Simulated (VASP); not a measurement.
# W in VASP: further runs, part 2 of 2

VASP 6.6.1.

**4. Electric field gradients, PBE (equal xy, yz and zx shear strains of +1.5 %)**

File INCAR:

```
PREC = Accurate ; ENCUT = 520
EDIFF = 1E-8 ; ISMEAR = -1
SIGMA = 0.08 ; LREAL = False
LASPH = True ; NELM = 80
ALGO = Normal ; ISIF = 2
LWAVE = False ; LCHARG = False
GGA = PE ; LEFG = True
NBANDS = 13
```

File KPOINTS:

```
regular mesh
0
Gamma
  14 14 14
```

File POSCAR:

```
W
1.0
   -1.5683871840      1.5922712528      1.5922712528
    1.5922712528     -1.5683871840      1.5922712528
    1.5922712528      1.5922712528     -1.5683871840
W
1
Direct
    0.0000000000      0.0000000000      0.0000000000
```

Potentials or basis: VASP PAW PBE potentials, release 64 (W_sv).

The run is started by

```sh
cat potpaw_PBE.64/W_sv/POTCAR > POTCAR
mpirun -np 1 vasp_std > vasp.out
```

OUTCAR:

```text
PREC = Accurate
   ENCUT = 520
   EDIFF = 1E-8
   ISMEAR = -1
   LREAL = False
   LASPH = True
   NELM = 80
   ISIF = 2
   GGA = PE

 ion  position               nearest neighbor table
   1  0.000  0.000  0.000-

  LATTYP: Found a trigonal (rhomboedric) cell.
 ALAT       =     2.7441745287
 COS(alpha) =    -0.3265745861

  Lattice vectors:

 A1 = (  -1.5683871840,   1.5922712528,   1.5922712528)
 A2 = (   1.5922712528,  -1.5683871840,   1.5922712528)
 A3 = (   1.5922712528,   1.5922712528,  -1.5683871840)

Analysis of symmetry for initial positions (statically):
=====================================================================
 Subroutine PRICEL returns:
 Original cell was already a primitive cell.

 Routine SETGRP: Setting up the symmetry group for a
[... 565 lines left out ...]
  in kB        6.1110089      6.1110089      6.1110089    -20.6661251    -20.6661251    -20.6661251
  external PRESSURE =       6.1110089 kB  Pullay stress =       0.0000000 kB

 VOLUME and BASIS-vectors are now :
 -----------------------------------------------------------------------------
  energy-cutoff  :      520.00
  volume of cell :       16.15
      direct lattice vectors                 reciprocal lattice vectors
    -1.568387184  1.592271253  1.592271253    -0.004675711  0.311714060  0.311714060
     1.592271253 -1.568387184  1.592271253     0.311714060 -0.004675711  0.311714060
     1.592271253  1.592271253 -1.568387184     0.311714060  0.311714060 -0.004675711

 POSITION                                       TOTAL-FORCE (eV/Angst)
 -----------------------------------------------------------------------------------
      0.00000      0.00000      0.00000         0.000000     -0.000000     -0.000000
 -----------------------------------------------------------------------------------
    total drift:                                0.000000     -0.000000      0.000000

  FREE ENERGIE OF THE ION-ELECTRON SYSTEM (eV)
  ---------------------------------------------------
  free  energy   TOTEN  =       -12.9493987153 eV

  energy  without entropy=      -12.9366122442  energy(sigma->0) =      -12.94300548

 Electric field gradients (V/A^2)
---------------------------------------------------------------------
 ion       V_xx      V_yy      V_zz      V_xy      V_xz      V_yz
---------------------------------------------------------------------
   1      -0.000    -0.000     0.000    -1.933    -1.933    -1.933
---------------------------------------------------------------------

 Electric field gradients after diagonalization (V/A^2)
 (convention: |V_zz| > |V_xx| > |V_yy|)
----------------------------------------------------------------------
 ion       V_xx      V_yy      V_zz     asymmetry (V_yy - V_xx)/ V_zz
----------------------------------------------------------------------
   1       1.933     1.933    -3.866       0.000
----------------------------------------------------------------------

           NMR quadrupolar parameters

 Cq : quadrupolar parameter    Cq=e*Q*V_zz/h
 eta: asymmetry parameters     (V_yy - V_xx)/ V_zz
 Q  : nuclear electric quadrupole moment in mb (millibarn)
----------------------------------------------------------------------
 ion       Cq(MHz)       eta       Q (mb)
----------------------------------------------------------------------
   1      -0.009       0.000       1.000
----------------------------------------------------------------------
```

It took 21 s on 1 thread of Intel Xeon 6975P-C (Granite Rapids), shared host; peak memory 0.16 GiB.

What came out:

```yaml
Free_energy: -12.9494 eV
Pressure: 0.6 GPa
Band_gap_on_the_k_mesh: zero (band 7 reaches 15.88 eV, above the bottom of band 8 at 10.13 eV)
```

Stress tensor (GPa, compression positive):
```
 0.61 -2.07 -2.07
-2.07  0.61 -2.07
-2.07 -2.07  0.61
```

Levels at points of the mesh, in eV from the Fermi level:
| k point | band 4 | band 5 | band 6 | band 7 | band 8 | band 9 | band 10 | band 11 |
| --- | --- | --- | --- | --- | --- | --- | --- | --- |
| (0.00, 0.00, 0.00) | -37.85 | -9.60 | -1.41 | -1.41 | -1.01 | 2.16 | 2.16 | 14.27 |
| (0.50, 0.00, 0.00) | -37.86 | -6.24 | -3.60 | 0.43 | 2.13 | 3.10 | 5.80 | 10.54 |
| (0.50, 0.50, 0.00) | -37.89 | -6.21 | -3.52 | 0.67 | 1.94 | 2.87 | 6.01 | 10.91 |
| (0.50, 0.50, 0.50) | -38.67 | -5.76 | -5.76 | 4.63 | 5.12 | 5.12 | 7.87 | 8.12 |

Electric field gradients, principal values (V/Å²):
| atom | least | middle | greatest (by size) |
| --- | --- | --- | --- |
| 1 W | 1.933 | 1.933 | -3.866 |

Caveat: the cell differs from its parent crystal (equal xy, yz and zx shear strains of +1.5 %); without QUAD_EFG the Cq values of the log hold for a quadrupole moment of 1 mb, not for the nuclei; spin-orbit coupling is left out, which moves the levels of the heavy elements.

**5. Electric field gradients, PBE (xy shear strain of +1.5 %)**

File INCAR:

```
SYSTEM = W
  PREC = Accurate
  ENCUT = 520
  EDIFF = 1E-8
  ISMEAR = -1
  SIGMA = 0.08
  LREAL = .FALSE.
  LASPH = .TRUE.
  NELM = 80
  ALGO = Normal
  ISIF = 2
  LWAVE = .FALSE.
  LCHARG = .FALSE.
  GGA = PE
  LEFG = .TRUE.
  NBANDS = 13
```

File KPOINTS:

```
Automatic mesh
0
G
  14 14 14
  0 0 0
```

File POSCAR:

```
W
1.0
   -1.5803292184      1.5803292184      1.5922712528
    1.5803292184     -1.5803292184      1.5922712528
    1.6042132872      1.6042132872     -1.5922712528
W
1
Direct
    0.0000000000      0.0000000000      0.0000000000
```

Potentials or basis: VASP PAW PBE potentials, release 64 (W_sv).

The run is started by

```sh
cat potpaw_PBE.64/W_sv/POTCAR > POTCAR
mpirun -np 1 vasp_std > vasp.out
```

OUTCAR:

```text
SYSTEM = W
   PREC = Accurate
   ENCUT = 520
   EDIFF = 1E-8
   ISMEAR = -1
   LREAL = .FALSE.
   LASPH = .TRUE.
   NELM = 80
   ISIF = 2
   GGA = PE

 ion  position               nearest neighbor table
   1  0.000  0.000  0.000-

  LATTYP: Found a face centered orthorhombic cell.
 ALAT       =     3.1845425056
 B/A-ratio  =     1.4036069607
 C/A-ratio  =     1.4248201641

  Lattice vectors:

 A1 = (   3.1845425056,   0.0238840688,   0.0000000000)
 A2 = (   1.6042132872,   1.6042132872,   1.5922712528)
 A3 = (   1.5803292184,  -1.5803292184,   1.5922712528)

Analysis of symmetry for initial positions (statically):
=====================================================================
 Subroutine PRICEL returns:
 Original cell was already a primitive cell.

 Routine SETGRP: Setting up the symmetry group for a
 face centered orthorhombic supercell.

 Subroutine GETGRP returns: Found  8 space group operations
 (whereof  8 operations were pure point group operations)
 out of a pool of  8 trial point group operations.

The static configuration has the point symmetry D_2h.

Analysis of symmetry for dynamics (positions and initial velocities):
=====================================================================
 Subroutine PRICEL returns:
 Original cell was already a primitive cell.

 Routine SETGRP: Setting up the symmetry group for a
 face centered orthorhombic supercell.

 Subroutine GETGRP returns: Found  8 space group operations
 (whereof  8 operations were pure point group operations)
 out of a pool of  8 trial point group operations.

The dynamic configuration has the point symmetry D_2h.

[... 152 lines left out ...]
      1     -63.0376      2.00000
      2     -26.6459      2.00000
      3     -26.6245      2.00000
      4     -26.6047      2.00000
      5       1.6441      2.00000
      6       9.8429      2.00000
      7       9.9686      2.00000
      8      10.1084      2.00000
      9      13.3941      0.00000
     10      13.4022      0.00000
     11      25.5190      0.00000
     12      25.6553      0.00000
     13      25.7905      0.00000
[... 354 lines left out ...]
  band No.  band energies     occupation
      1     -62.9300      2.00000
      2     -27.5885      2.00000
      3     -27.0002      2.00000
      4     -26.7181      2.00000
      5       5.6102      2.00000
      6       8.1342      2.00000
      7       9.2320      2.00000
      8      12.7863      0.00000
      9      14.2072      0.00000
     10      16.0616      0.00000
     11      23.5107      0.00000
     12      25.4590      0.00000
     13      28.7198      0.00000

 [... further k-points ...]
[... 5 lines left out ...]
  --------------------------------------------------------------------------------------
  -------------------------------------------------------------------------------------
  Total        0.0512752      0.0512752      0.0608186     -0.2194663      0.0000000      0.0000000
  in kB        5.0878116      5.0878116      6.0347592    -21.7766842      0.0000000      0.0000000
  external PRESSURE =       5.4034608 kB  Pullay stress =       0.0000000 kB

 VOLUME and BASIS-vectors are now :
 -----------------------------------------------------------------------------
  energy-cutoff  :      520.00
  volume of cell :       16.15
      direct lattice vectors                 reciprocal lattice vectors
    -1.580329218  1.580329218  1.592271253    -0.002355259  0.314034512  0.314016848
     1.580329218 -1.580329218  1.592271253     0.314034512 -0.002355259  0.314016848
     1.604213287  1.604213287 -1.592271253     0.311679254  0.311679254  0.000000000

 POSITION                                       TOTAL-FORCE (eV/Angst)
 -----------------------------------------------------------------------------------
      0.00000      0.00000      0.00000         0.000000      0.000000      0.000000
 -----------------------------------------------------------------------------------
    total drift:                                0.000000     -0.000000      0.000000

  FREE ENERGIE OF THE ION-ELECTRON SYSTEM (eV)
  ---------------------------------------------------
  free  energy   TOTEN  =       -12.9524879947 eV

  energy  without entropy=      -12.9397322045  energy(sigma->0) =      -12.94611010

 Electric field gradients (V/A^2)
---------------------------------------------------------------------
 ion       V_xx      V_yy      V_zz      V_xy      V_xz      V_yz
---------------------------------------------------------------------
   1       0.630     0.630    -1.261    -2.700     0.001     0.001
---------------------------------------------------------------------

 Electric field gradients after diagonalization (V/A^2)
 (convention: |V_zz| > |V_xx| > |V_yy|)
----------------------------------------------------------------------
 ion       V_xx      V_yy      V_zz     asymmetry (V_yy - V_xx)/ V_zz
----------------------------------------------------------------------
   1      -2.069    -1.261     3.330       0.243
----------------------------------------------------------------------

           NMR quadrupolar parameters

 Cq : quadrupolar parameter    Cq=e*Q*V_zz/h
 eta: asymmetry parameters     (V_yy - V_xx)/ V_zz
 Q  : nuclear electric quadrupole moment in mb (millibarn)
----------------------------------------------------------------------
 ion       Cq(MHz)       eta       Q (mb)
----------------------------------------------------------------------
   1       0.008       0.243       1.000
----------------------------------------------------------------------
```

OSZICAR:

```text
N       E                     dE             d eps       ncg     rms          rms(c)
DAV:   1     0.850181881987E+02    0.85018E+02   -0.74525E+03 11160   0.122E+03
DAV:   2    -0.119252991793E+02   -0.96943E+02   -0.93126E+02 12448   0.316E+02
DAV:   3    -0.135811327446E+02   -0.16558E+01   -0.16509E+01 12098   0.400E+01
DAV:   4    -0.135879985430E+02   -0.68658E-02   -0.68628E-02 12423   0.283E+00
DAV:   5    -0.135880561057E+02   -0.57563E-04   -0.57561E-04 12298   0.246E-01    0.202E+01
DAV:   6    -0.130874974746E+02    0.50056E+00   -0.42399E-01 11508   0.869E+00    0.798E+00
DAV:   7    -0.129566166793E+02    0.13088E+00   -0.22218E-01 12303   0.597E+00    0.694E-01
DAV:   8    -0.129525164366E+02    0.41002E-02   -0.42833E-03 11408   0.846E-01    0.801E-02
DAV:   9    -0.129524940078E+02    0.22429E-04   -0.10311E-04 12731   0.125E-01    0.452E-02
DAV:  10    -0.129524875362E+02    0.64716E-05   -0.13378E-05 11918   0.505E-02    0.665E-03
DAV:  11    -0.129524882232E+02   -0.68707E-06   -0.27286E-07 11948   0.611E-03    0.604E-04
DAV:  12    -0.129524880205E+02    0.20273E-06   -0.49998E-09  8699   0.911E-04    0.102E-04
DAV:  13    -0.129524880010E+02    0.19480E-07   -0.54790E-10  6279   0.313E-04    0.816E-05
DAV:  14    -0.129524879947E+02    0.63178E-08   -0.85203E-11  5799   0.124E-04
   1 F= -.12952488E+02 E0= -.12946110E+02  d E =-.127558E-01
```

stdout:

```text
POSCAR found type information on POSCAR W
 POSCAR found :  1 types and       1 ions
 scaLAPACK will be used
 LDA part: xc-table for (Slater+PW92), standard interpolation
 POSCAR, INCAR and KPOINTS ok, starting setup
 FFT: planning ... GRIDC
 FFT: planning ... GRID_SOFT
 FFT: planning ... GRID
 WAVECAR not read
 entering main loop
ion   1
```

It took 34 s on 1 thread of Intel Xeon 6975P-C (Granite Rapids), shared host; peak memory 0.19 GiB.

What came out:

```
Free energy            : -12.9525 eV
Pressure               : 0.5 GPa
Band gap on the k mesh : zero (band 7 reaches 16.04 eV, above the bottom of band 8 at 10.08 eV)
```

Stress tensor (GPa, compression positive):
```
 0.51 -2.18  0.00
-2.18  0.51  0.00
 0.00  0.00  0.60
```

Levels at points of the mesh, in eV from the Fermi level:
| k point | band 4 | band 5 | band 6 | band 7 | band 8 | band 9 | band 10 | band 11 |
| --- | --- | --- | --- | --- | --- | --- | --- | --- |
| (0.00, 0.00, 0.00) | -37.85 | -9.60 | -1.40 | -1.28 | -1.14 | 2.15 | 2.16 | 14.27 |
| (0.50, 0.00, 0.00) | -37.88 | -6.23 | -3.55 | 0.55 | 2.03 | 2.98 | 5.91 | 10.72 |
| (0.50, 0.50, 0.00) | -37.89 | -6.21 | -3.51 | 0.67 | 1.94 | 2.86 | 6.02 | 10.92 |
| (0.00, 0.00, 0.50) | -37.86 | -6.24 | -3.59 | 0.43 | 2.13 | 3.10 | 5.82 | 10.51 |
| (0.50, 0.50, 0.50) | -38.69 | -5.76 | -5.76 | 4.80 | 4.96 | 5.12 | 7.95 | 8.03 |

Electric field gradients, principal values (V/Å²):
| atom | least | middle | greatest (by size) |
| --- | --- | --- | --- |
| 1 W | -1.261 | -2.069 | 3.330 |

Caveat: the cell differs from its parent crystal (xy shear strain of +1.5 %); without QUAD_EFG the Cq values of the log hold for a quadrupole moment of 1 mb, not for the nuclei; spin-orbit coupling is left out, which moves the levels of the heavy elements.

**6. The runs side by side**

| cell | gap on the mesh (eV) | pressure (GPa) |
| --- | --- | --- |
| a = 2.794 Å, angles 109.5°, 1 atom | none | -10.6 |
| a = 2.758 Å, angles 109.5°, 1 atom | none | 0.5 |
| a = 2.744 Å, angles 109.1°, 1 atom | none | 0.6 |
| a = 2.744, b = 2.744, c = 2.772 Å, angles 109.5, 109.5, 109.1°, 1 atom | none | 0.5 |

Alike in all rows: task electric field gradients; level PBE; potentials or basis VASP PAW PBE potentials, release 64 (W_sv); no spin polarisation; k mesh 14 × 14 × 14; cutoff (eV) 520; smearing fermi-dirac 0.08 eV.

Caveats: spin-orbit coupling is left out, which moves the levels of the heavy elements.

Total energies depend on the potentials used, so only differences within one code and one set of settings carry meaning.
